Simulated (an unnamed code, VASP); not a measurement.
# CsI in VASP and in the unnamed code

```
Cs I
1.0
     4.58091    0.22944    0.22944
     0.22944    4.58091    0.22944
     0.22944    0.22944    4.58091
Cs I
1 1
Direct
  0.00000 0.00000 0.00000
  0.50000 0.50000 0.50000
```

Change from the starting cell: epitaxial_111 strain -5.6%.

Alike in both runs: task single point; functional PBE; k mesh 6 × 6 × 6; occupations fermi-dirac, width 0.02 eV; no spin polarisation.

|  | VASP | unnamed code |
| --- | --- | --- |
| version | VASP 6.6.1 | unnamed code |
| potentials or method | VASP PAW PBE potentials, release 64 (Cs_sv, I) | plane waves, PAW |
| plane-wave cutoff (eV) | 500 | 420 |
| valence electrons in the cell | 16 | 26 |

```tsv
	VASP	unnamed code	unnamed code less VASP
gap on the k mesh at the Fermi level (eV)	3.89	3.90	+0.015
pressure (GPa)	1.2	1.1	-0.05
traceless stress, the component that is largest in VASP (GPa)	-0.31	-0.31	+0.008
```

VASP's potentials hold 16 valence electrons a cell and the unnamed code's 26, so a difference there can come from the potentials and not from the codes.

Spin-orbit coupling is off throughout.

Run times:

|  | VASP | unnamed code |
| --- | --- | --- |
| wall time | not given | 7.2 s |
| run on | 1 core | 4 threads |
| processor | Intel Xeon 8259CL | not recorded |
| launch command | `mpirun -np 1 vasp_std > vasp.out` | `dft run input.yaml --threads 4 --pin off --max-ram 3686MiB --backend cpu --events-out ev --progress --plain --runs-dir out` |

Each time is that of a single run on a shared host, so it is rough. A run may also have computed things that aren't shown. The unnamed code was a development build.
